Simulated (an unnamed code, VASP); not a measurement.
## One calculation of Ge, two programs

```
Ge
1.0
     0.00000    3.27609    2.12946
     3.27609    0.00000    2.12946
     3.27609    3.27609    0.00000
Ge
2
Cartesian
  3.2761 3.2761 2.1295
  4.9141 4.9141 3.1942
```

Alike in both runs: task single point; functional PBEsol; k mesh 20 × 20 × 20; occupations gaussian, width 0.15 eV; no spin polarisation.

```csv
,VASP,unnamed code
version,VASP 6.6.1,unnamed code
potentials or method,"VASP PAW PBE potentials, release 64 (Ge_d)","scalar-relativistic, plane waves, PAW"
plane-wave cutoff (eV),500,420
valence electrons in the cell,28,28
```

|  | VASP | unnamed code | unnamed code less VASP |
| --- | --- | --- | --- |
| gap on the k mesh at the Fermi level (eV) | none | none | - |
| pressure (GPa) | -3.5 | -3.4 | +0.17 |
| traceless stress, the component that is largest in VASP (GPa) | 4.66 | 4.65 | -0.013 |

VASP's potentials were made for PBE, not for PBEsol. A gap of «none» marks a metal or a gap that the smearing closes.

Run times:

|  | VASP | unnamed code |
| --- | --- | --- |
| wall time | not given | 24 s |
| run on | 1 core | 1 thread |
| processor | virtual AMD Turin | Arm Neoverse V2 |
| launch command | `mpirun -np 1 vasp_std > vasp.out` | `dft run input.yaml --threads 1 --pin off --max-ram 2560MiB --backend cpu --events-out ev --progress --plain --runs-dir out` |

Each run was timed once on a shared host, so it is rough. A time includes anything else that the run computed. The unnamed code was a development build. These times show the scale of the cost.
